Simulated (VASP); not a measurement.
A run of VASP 6.6.1:

The input INCAR:

```
SYSTEM = W
PREC = Accurate
ENCUT = 600
EDIFF = 1E-7
ISMEAR = -1
SIGMA = 0.08
LREAL = .False.
LASPH = .True.
NELM = 100
ALGO = Normal
ISIF = 3
LWAVE = .False.
LCHARG = .False.
GGA = PE
IBRION = 2
NSW = 60
EDIFFG = -0.005
PSTRESS = 87.0
```

The input KPOINTS:

```
Automatic mesh
0
Gamma
  12 12 12
  0 0 0
```

File POSCAR:

```
W
1.0
    0.0000000000      2.7019561259      2.7019561259
    2.7019561259      0.0000000000      2.7019561259
    2.7019561259      2.7019561259      0.0000000000
W
2
Direct
   -0.1250000000     -0.1250000000     -0.1250000000
    0.1250000000      0.1250000000      0.1250000000
```

Potentials or basis: VASP PAW PBE potentials, release 64 (W_sv).

Run with:

```bash
$ cat potpaw_PBE.64/W_sv/POTCAR > POTCAR
$ mpirun -np 1 vasp_std > vasp.out
```

Hardware: 1 thread of Intel(R) Xeon(R) Platinum 8259CL CPU @ 2.50GHz (Skylake/Cascade Lake), with other jobs on the host.

Estimate the wall time of this run.

Wall time 3.6 min on 1 thread of Intel(R) Xeon(R) Platinum 8259CL CPU @ 2.50GHz (Skylake/Cascade Lake), with other jobs on the host, peak memory 0.22 GiB. Counts: scf iterations 52, k points 72, ion steps 5.
